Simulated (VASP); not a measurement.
GaN, 2 atoms in the cell. The cell holds a slab with vacuum, 2 atoms: a = 3.213 Å, b = 3.213 Å, c = 28.000 Å, α = 90.00°, β = 90.00°, γ = 120.00°. 

| Quantity | Value |
| --- | --- |
| Program | VASP 6.6.1 |
| Task | single point |
| Functional | PBE |
| Dispersion | D3(BJ) |
| Potentials or basis | VASP PAW PBE potentials, release 64 (Ga_d, N) |
| Cutoff | 520 eV |
| k mesh | 12 × 12 × 1 |
| Occupations | gaussian, width 0.02 eV |
| Spin | no spin polarisation |
| Dipole correction | yes |
| Further INCAR settings | ALGO = Normal; EDIFF = 1e-06; NBANDS = 16; NELMDL = -8 |

Potentials or basis: VASP PAW PBE potentials, release 64 (Ga_d, N).

The run is started by

```console
$ cat potpaw_PBE.64/Ga_d/POTCAR potpaw_PBE.64/N/POTCAR > POTCAR
$ mpirun -np 1 vasp_std > vasp.out
```

Hardware: 1 thread of Intel Xeon 8481C (shared host).

**Question.** Estimate the wall time of this run.

**Answer.** Run time: 2.3 min on 1 thread of Intel Xeon 8481C, with other jobs on the host, peak memory 0.36 GiB. Counts: scf iterations 27, k points 19.
